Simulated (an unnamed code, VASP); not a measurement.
## Hf2Ge3: VASP beside the unnamed code

```xyz
5
Lattice="5.8036 0.0000 0.0000 -2.9018 5.0260 0.0000 0.0000 0.0000 4.3094" Properties=species:S:1:pos:R:3 pbc="T T T"
Hf    0.0000    3.3507    2.1548
Hf    2.9018    1.6753    2.1547
Ge    1.4509    2.5130    0.0000
Ge    2.9018    0.0000    0.0000
Ge   -1.4509    2.5131    0.0000
```

Change from the starting cell: species swapped into the Nd2O3 type (P321, No. 150).

Alike in both runs: functional PBE; k mesh 6 × 6 × 4; occupations gaussian, width 0.1 eV; no spin polarisation.

The unnamed code relaxed the structure, and its values are those at the end. VASP's run is a single point on that final structure, the one shown.

```csv
,VASP,unnamed code
version,VASP 6.6.1,unnamed code
potentials or method,"VASP PAW PBE potentials, release 64 (Hf_pv, Ge_d), cutoff 520 eV","scalar-relativistic, plane waves, PAW"
valence electrons in the cell,62,94
```

The unnamed code gave:

- gap on the k mesh at the Fermi level (eV): none
- pressure (GPa): 0.3

Problem. What did VASP give for the same quantities?

Solution. gap on the k mesh at the Fermi level (eV): none; pressure (GPa): 0.1.

A gap of «none» marks a metal or a gap that the smearing closes. With one functional, cell and mesh, what is left measures potentials, basis and numerics. VASP's potentials hold 62 valence electrons a cell and the unnamed code's 94, so a difference there can come from the potentials and not from the codes.

The k mesh is coarse, so the values compare programs but aren't converged. Spin-orbit coupling is off throughout.

Run times:

|  | VASP | unnamed code |
| --- | --- | --- |
| wall time | not given | 8.3 min |
| run on | 1 core | 1 thread |
| processor | Intel Xeon 6975P-C (Granite Rapids) | Intel Xeon at 2.7 GHz |
| launch command | `mpirun -np 1 vasp_std > vasp.out` | `dft run input.yaml --threads 1 --pin off --max-ram 2560MiB --backend cpu --events-out ev --progress --plain --runs-dir out` |

Each run was timed once on a shared host, so it is rough. The unnamed code's time covers its whole relaxation, of 25 steps. The unnamed code was a development build. These times show the scale of the cost.
